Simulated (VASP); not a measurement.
# InGa3As4 (R3m) in VASP: single point with PBE

Aim: the single point of InGa3As4 with PBE.

Program: VASP 6.6.1. These are calculated values, not measurements. Logs are shortened: lines on timing, memory, paths and dates and some standing lists are left out, and cuts for length are marked.

## 1. The cell of the first run

Symmetry: R3m, No. 160, trigonal system. Conventional cell: a = 4.085 Å, b = 4.085 Å, c = 40.136 Å, α = 90.00°, β = 90.00°, γ = 120.00°. Within 3.2 Å of Ga (site symmetry 3m) lie 4 As at 2.44 to 2.49 Å. Within 3.2 Å of Ga (site symmetry 3m) lie 4 As at 2.46 to 2.49 Å. Ga (site symmetry 3m) has 4 As at 2.46 to 2.49 Å within 3.2 Å. Within 3.4 Å of In (site symmetry 3m) lie 4 As at 2.57 to 2.64 Å. Within 3.2 Å of As (site symmetry 3m) lie 4 Ga at 2.46 to 2.49 Å. As (site symmetry 3m) has 4 Ga at 2.46 to 2.49 Å within 3.2 Å. As (site symmetry 3m) has 3 Ga at 2.49 Å and 1 In at 2.64 Å within 3.3 Å. As (site symmetry 3m) has 1 Ga at 2.44 Å and 3 In at 2.57 Å within 3.2 Å.

## 2. Single point, PBE

INCAR

```
SYSTEM = InGa3As4
PREC     = Accurate       ! precision mode
ENCUT    = 520            ! plane-wave cutoff, eV
EDIFF    = 1E-6           ! SCF threshold, eV
ISMEAR   = -1             ! smearing method
SIGMA    = 0.02           ! smearing width, eV
LREAL    = .FALSE.        ! projectors in reciprocal space
LASPH    = .TRUE.         ! aspherical terms in the spheres
NELM     = 100            ! most SCF steps
ALGO     = Normal         ! electronic algorithm
ISIF     = 2              ! what is computed and relaxed
LWAVE    = .FALSE.        ! write WAVECAR
LCHARG   = .FALSE.        ! write CHGCAR
GGA      = PE             ! functional
NBANDS   = 46             ! bands
```

KPOINTS

```
Automatic mesh
0
G
  8 8 8
  0 0 0
```

POSCAR

```
InGa3As4
1.0
    2.0426107282      1.1793018538     13.3785192246
   -2.0426107282      1.1793018538     13.3785192246
    0.0000000000     -2.3586037076     13.3785192246
Ga In As
3 1 4
Direct
    0.9975286927     -0.0024713073     -0.0024713073
    0.2500573923      0.2500573923      0.2500573923
    0.5024939502      0.5024939502      0.5024939502
    0.7504349400      0.7504349400      0.7504349400
    0.3112692612      0.3112692612      0.3112692612
    0.5637023772      0.5637023772      0.5637023772
    0.8161487185      0.8161487185      0.8161487185
    0.0583646680      0.0583646680      0.0583646680
```

Potentials or basis: VASP PAW PBE potentials, release 64 (Ga_d, In_d, As).

The run is started by

```
$ cat potpaw_PBE.64/Ga_d/POTCAR potpaw_PBE.64/In_d/POTCAR potpaw_PBE.64/As/POTCAR > POTCAR
$ mpirun -np 1 vasp_std > vasp.out
```

OUTCAR:

```text
SYSTEM = InGa3As4
   PREC = Accurate
   ENCUT = 520
   EDIFF = 1E-6
   ISMEAR = -1
   LREAL = .FALSE.
   LASPH = .TRUE.
   NELM = 100
   ISIF = 2
   GGA = PE

 ion  position               nearest neighbor table
   1  0.998  0.998  0.998-   8 2.44   5 2.49   5 2.49   5 2.49
   2  0.250  0.250  0.250-   5 2.46   6 2.49   6 2.49   6 2.49
   3  0.502  0.502  0.502-   6 2.46   7 2.49   7 2.49   7 2.49
   4  0.750  0.750  0.750-   8 2.57   8 2.57   8 2.57   7 2.64
   5  0.311  0.311  0.311-   2 2.46   1 2.49   1 2.49   1 2.49
   6  0.564  0.564  0.564-   3 2.46   2 2.49   2 2.49   2 2.49
   7  0.816  0.816  0.816-   3 2.49   3 2.49   3 2.49   4 2.64
   8  0.058  0.058  0.058-   1 2.44   4 2.57   4 2.57   4 2.57

  LATTYP: Found a trigonal (rhomboedric) cell.
 ALAT       =    13.5848366973
 COS(alpha) =     0.9547839762

  Lattice vectors:

 A1 = (   2.0426107282,   1.1793018538,  13.3785192246)
 A2 = (  -2.0426107282,   1.1793018538,  13.3785192246)
 A3 = (   0.0000000000,  -2.3586037076,  13.3785192246)

Analysis of symmetry for initial positions (statically):
=====================================================================
 Subroutine PRICEL returns:
 Original cell was already a primitive cell.

 Routine SETGRP: Setting up the symmetry group for a
 trigonal (rhombohedral) supercell.

 Subroutine GETGRP returns: Found  6 space group operations
 (whereof  6 operations were pure point group operations)
 out of a pool of 12 trial point group operations.

The static configuration has the point symmetry C_3v.

Analysis of symmetry for dynamics (positions and initial velocities):
=====================================================================
 Subroutine PRICEL returns:
 Original cell was already a primitive cell.

 Routine SETGRP: Setting up the symmetry group for a
 trigonal (rhombohedral) supercell.

 Subroutine GETGRP returns: Found  6 space group operations
 (whereof  6 operations were pure point group operations)
 out of a pool of 12 trial point group operations.

The dynamic configuration has the point symmetry C_3v.

 Subroutine INISYM returns: Found  6 space group operations
 (whereof  6 operations are pure point group operations),
 and found     1 'primitive' translations

----------------------------------------------------------------------------------------
[... 108 lines left out ...]
   NSW    =      0    number of steps for IOM
   IBRION =     -1    ionic relax: 0-MD 1-quasi-New 2-CG
   NFREE  =      0    steps in history (QN), initial steepest desc. (CG)
   ISIF   =      2    stress and relaxation
   ISYM   =      2    0-nonsym 1-usesym 2-fastsym
   POTIM  = 0.5000    time-step for ionic-motion
   TEBEG  =    0.0;   TEEND  =   0.0 temperature during run
   PSTRESS=    0.0 pullay stress
   NELECT =      72.0000    total number of electrons
   NUPDOWN=      -1.0000    fix difference up-down
   EMIN   =  10.00;   EMAX   =-10.00  energy-range for DOS
   EFERMI =   0.00;   METHOD = LEGACY
   ISMEAR =    -1;   SIGMA  =   0.02  broadening in eV -4-tet -1-fermi 0-gaus
   EFERMI_NEDOS =   21; number of points for ismear=-14 and -15
   IALGO  =     38    algorithm
   IMIX   =      4    mixing-type and parameters
     AMIX     =   0.40;   BMIX     =  1.00
     AMIX_MAG =   1.60;   BMIX_MAG =  1.00
  volume/ion in A,a.u.               =      24.17       163.11
  Fermi-wavevector in a.u.,A,eV,Ry     =   1.177775  2.225672 18.873378  1.387154
  Thomas-Fermi vector in A             =   2.314116
   LORBIT       =      0    0 simple, 1 ext, 2 COOP (PROOUT), +10 PAW based schemes
   GGA     = PE    functional components
   LHFCALC =     F    Hartree Fock is set to
   AEXX    =    0.0000 exact exchange contribution
   IVDW    =     0    specifies the selected vdW correction
   LEPSILON=     F    determine dielectric tensor
   LRPA    =     F    only Hartree local field effects (RPA)
 non-spin polarized calculation
  energy-cutoff  :      520.00
  volume of cell :      193.36
 maximum number of plane-waves:      5240
 NGX is ok and might be reduce to   108
   NGX = 51   NGY = 51   NGZ = 51

 number of electron      72.0000004 magnetization

 Free energy of the ion-electron system (eV)
  ---------------------------------------------------
  ext. energy  EPLUGINS =         0.00000000
  ---------------------------------------------------
  free energy    TOTEN  =       -32.29988592 eV

  energy without entropy =      -32.29963178  energy(sigma->0) =      -32.29975885

 E-fermi :   4.1587     XC(G=0):  -9.3931

 val. band max:        4.1280295873   @ k =   0.0000   0.0000   0.0000
 cond. band min:       4.3938593234   @ k =   0.1250   0.1250   0.1250
 fundamental gap:      0.2658297361
 Fermi energy:         4.1586875358

 k-point     1 :       0.0000    0.0000    0.0000
  band No.  band energies     occupation
      1     -10.9038      2.00000
      2     -10.8843      2.00000
      3     -10.8490      2.00000
      4     -10.8348      2.00000
      5     -10.8348      2.00000
      6     -10.8303      2.00000
[... 1165 lines left out ...]
     45       9.1345      0.00000
     46       9.3104      0.00000

 [... further k-points ...]

------------------------ aborting loop because EDIFF is reached ----------------------------------------

  FORCE on cell =-STRESS in cart. coord.  units (eV):
  Direction    XX          YY          ZZ          XY          YZ          ZX
  --------------------------------------------------------------------------------------
  -------------------------------------------------------------------------------------
  Total        3.1740032      3.1740032      3.3235247      0.0000000      0.0000000      0.0000000
  in kB       26.2995338     26.2995338     27.5384573      0.0000000      0.0000000      0.0000000
  external PRESSURE =      26.7125083 kB  Pullay stress =       0.0000000 kB

 VOLUME and BASIS-vectors are now :
 -----------------------------------------------------------------------------
  energy-cutoff  :      520.00
  volume of cell :      193.36
      direct lattice vectors                 reciprocal lattice vectors
     2.042610728  1.179301854 13.378519225     0.244784771  0.141326554  0.024915563
    -2.042610728  1.179301854 13.378519225    -0.244784771  0.141326554  0.024915563
     0.000000000 -2.358603708 13.378519225     0.000000000 -0.282653107  0.024915563

 POSITION                                       TOTAL-FORCE (eV/Angst)
 -----------------------------------------------------------------------------------
      0.00000      0.00000     40.03637         0.000000     -0.000000     -0.039854
      0.00000      0.00000     10.03619         0.000000      0.000000     -0.027451
      0.00000      0.00000     20.16787         0.000000     -0.000000     -0.030534
      0.00000      0.00000     30.11912         0.000000     -0.000000      0.072870
      0.00000      0.00000     12.49297         0.000000     -0.000000      0.026977
      0.00000      0.00000     22.62451         0.000000     -0.000000      0.028279
      0.00000      0.00000     32.75658         0.000000      0.000000     -0.029499
      0.00000      0.00000      2.34250         0.000000     -0.000000     -0.000788
 -----------------------------------------------------------------------------------
    total drift:                                0.000000      0.000000     -0.000345

  FREE ENERGIE OF THE ION-ELECTRON SYSTEM (eV)
  ---------------------------------------------------
  free  energy   TOTEN  =       -32.2998859202 eV

  energy  without entropy=      -32.2996317789  energy(sigma->0) =      -32.29975885
```

OSZICAR:

```text
N       E                     dE             d eps       ncg     rms          rms(c)
DAV:   1     0.659226047844E+03    0.65923E+03   -0.32589E+04  6354   0.209E+03
DAV:   2     0.787947669564E+02   -0.58043E+03   -0.55954E+03  6262   0.571E+02
DAV:   3    -0.260682581773E+02   -0.10486E+03   -0.10199E+03  6944   0.189E+02
DAV:   4    -0.328636647830E+02   -0.67954E+01   -0.67444E+01  7584   0.469E+01
DAV:   5    -0.330575178580E+02   -0.19385E+00   -0.19362E+00  7598   0.860E+00    0.754E+00
DAV:   6    -0.323653553946E+02    0.69216E+00   -0.12681E+00  8312   0.119E+01    0.391E+00
DAV:   7    -0.322967293077E+02    0.68626E-01   -0.74946E-01  8288   0.391E+00    0.109E+00
DAV:   8    -0.322975321934E+02   -0.80289E-03   -0.11308E-01  7582   0.330E+00    0.521E-01
DAV:   9    -0.322988593569E+02   -0.13272E-02   -0.10702E-02  7350   0.145E+00    0.285E-01
DAV:  10    -0.322995700014E+02   -0.71064E-03   -0.26990E-03  8238   0.695E-01    0.145E-01
DAV:  11    -0.322998684723E+02   -0.29847E-03   -0.10536E-03  6712   0.537E-01    0.359E-02
DAV:  12    -0.322998754759E+02   -0.70036E-05   -0.23780E-04  8796   0.156E-01    0.110E-02
DAV:  13    -0.322998833368E+02   -0.78609E-05   -0.58226E-05  7042   0.826E-02    0.596E-03
DAV:  14    -0.322998851694E+02   -0.18326E-05   -0.11054E-05  6970   0.522E-02    0.266E-03
DAV:  15    -0.322998859202E+02   -0.75074E-06   -0.49656E-06  5716   0.169E-02
   1 F= -.32299886E+02 E0= -.32299759E+02  d E =-.254141E-03
```

stdout:

```text
POSCAR found type information on POSCAR GaInAs
 POSCAR found :  3 types and       8 ions
 scaLAPACK will be used
 LDA part: xc-table for (Slater+PW92), standard interpolation
 POSCAR, INCAR and KPOINTS ok, starting setup
 FFT: planning ... GRIDC
 FFT: planning ... GRID_SOFT
 FFT: planning ... GRID
 WAVECAR not read
 entering main loop
```

Run time: 1.6 h. Hardware: 1 thread of Intel Xeon Platinum 8559C (Emerald Rapids), shared host; peak memory 2.2 GiB.

Results:

```
Free energy            : -32.2999 eV
Pressure               : 2.7 GPa
Largest force          : 0.073 eV/Å
Band gap on the k mesh : zero (filled and empty bands touch)
```

Forces in eV/Å, atoms in the order of the input:
```
Ga   0.000  0.000 -0.040
Ga   0.000  0.000 -0.027
Ga   0.000  0.000 -0.031
In   0.000  0.000  0.073
As   0.000  0.000  0.027
As   0.000  0.000  0.028
As   0.000  0.000 -0.029
As   0.000  0.000 -0.001
```

Caveat: semilocal functionals underestimate gaps, and a narrow one can read as zero; spin-orbit coupling is left out, which moves the levels of the heavy elements.

The gap in the log of VASP goes by the Fermi energy; the results here count the filled bands.